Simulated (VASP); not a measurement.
The system is Ni3Pt.

```xyz
4
Lattice="3.6246 0.0000 0.0000 0.0000 3.6246 0.0000 0.0000 0.0000 3.6246" Properties=species:S:1:pos:R:3 pbc="T T T"
Ni    1.8123    0.0000    1.8123
Ni    0.0000    1.8123    1.8123
Ni    1.8123    1.8123    0.0000
Pt    0.0000    0.0000    0.0000
```

Base run:

* Program: VASP 6.6.1
* Functional: LDA
* Potentials or basis: VASP PAW LDA potentials, release 64 (Ni, Pt)
* Cutoff: 600 eV
* k mesh: 10 × 10 × 10
* Occupations: gaussian, width 0.05 eV
* Spin: collinear spin, ferromagnetic start
* Starting moments: [0.74, 0.74, 0.74, 0.35] μB

Its results: pressure -11.6 GPa; net moment 2.22 μB per cell; site moments Ni +0.64; Pt +0.31 μB.

Problem. The run is repeated on the same cell with these changes: functional from LDA to PBEsol; potentials or basis from VASP PAW LDA potentials, release 64 (Ni, Pt) to VASP PAW PBE potentials, release 64 (Ni, Pt). What comes out?

Solution. Pressure -4.7 GPa; net moment 2.41 μB per cell; site moments Ni +0.70; Pt +0.34 μB.

Caveats: the cell stands under tension; the PAW data sets were made with another functional, which shifts forces and pressure a little (at least some runs).

Wall-clock times with 4 atoms in the input: LDA single point, 3.1 min; PBEsol single point, 4.1 min. They ran on one MPI rank of virtual AMD Turin. Launch command: `mpirun -np 1 vasp_std > vasp.out`. This isn't a like-for-like benchmark. The hosts were shared with other jobs.
